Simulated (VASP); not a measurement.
Fe: single point with r2SCAN

Fe:

```
Fe
1.0
    -1.44300    1.44300    1.44300
     2.88600   -2.88600    2.88600
     1.44300    1.44300   -1.44300
Fe
2
Cartesian
  0.0000 0.0000 0.0000
  1.4430 -1.4430 1.4430
```

```yaml
Program: VASP 6.6.1
Task: single point
Functional: r2SCAN
Potentials_or_basis: VASP PAW PBE potentials, release 64 (Fe)
Cutoff: 660 eV
k_mesh: 14 × 14 × 14
Occupations: fermi-dirac, width 0.3 eV
Spin: no spin polarisation
```

```json
{
 "Pressure": "-27.9 GPa",
 "Band gap on the k mesh": "zero (bands 8 and 9 overlap by 1.55 eV)"
}
```

Levels at points of the mesh, in eV from the Fermi level:
| k point | band 4 | band 5 | band 6 | band 7 | band 8 | band 9 | band 10 | band 11 | band 12 | band 13 |
| --- | --- | --- | --- | --- | --- | --- | --- | --- | --- | --- |
| (0.00, 0.00, 0.00) | -1.56 | -1.56 | -1.56 | -0.01 | 0.05 | 0.05 | 0.25 | 0.37 | 1.09 | 7.61 |
| (0.50, 0.00, 0.00) | -2.67 | -0.01 | -0.01 | 0.25 | 0.25 | 0.37 | 0.37 | 1.09 | 1.09 | 7.61 |
| (0.00, 0.50, 0.00) | -2.13 | -1.75 | -1.75 | -0.35 | -0.35 | -0.20 | -0.20 | 0.12 | 0.12 | 15.95 |
| (0.50, 0.50, 0.00) | -2.61 | -2.13 | -2.13 | -0.14 | -0.14 | 0.33 | 0.33 | 2.72 | 2.72 | 11.15 |
| (0.50, 0.00, 0.50) | -2.67 | -0.01 | 0.25 | 0.37 | 0.83 | 0.83 | 0.83 | 1.09 | 7.61 | 10.03 |
| (0.50, 0.50, 0.50) | -2.88 | -1.22 | -1.22 | -0.55 | -0.55 | 0.96 | 0.96 | 5.34 | 5.34 | 8.09 |

It took 21 min on 1 thread of Oxide Virtual Turin-like Processor, on a shared host, peak memory 0.3 GiB.

Caveat: the cell stands under tension; so wide a smearing shifts energies and pressures; the PAW data sets were made with another functional, which shifts forces and pressure a little; the run has no spin polarisation. Spin polarisation is off, so any magnetic state and its effect on volume and gap are missing.
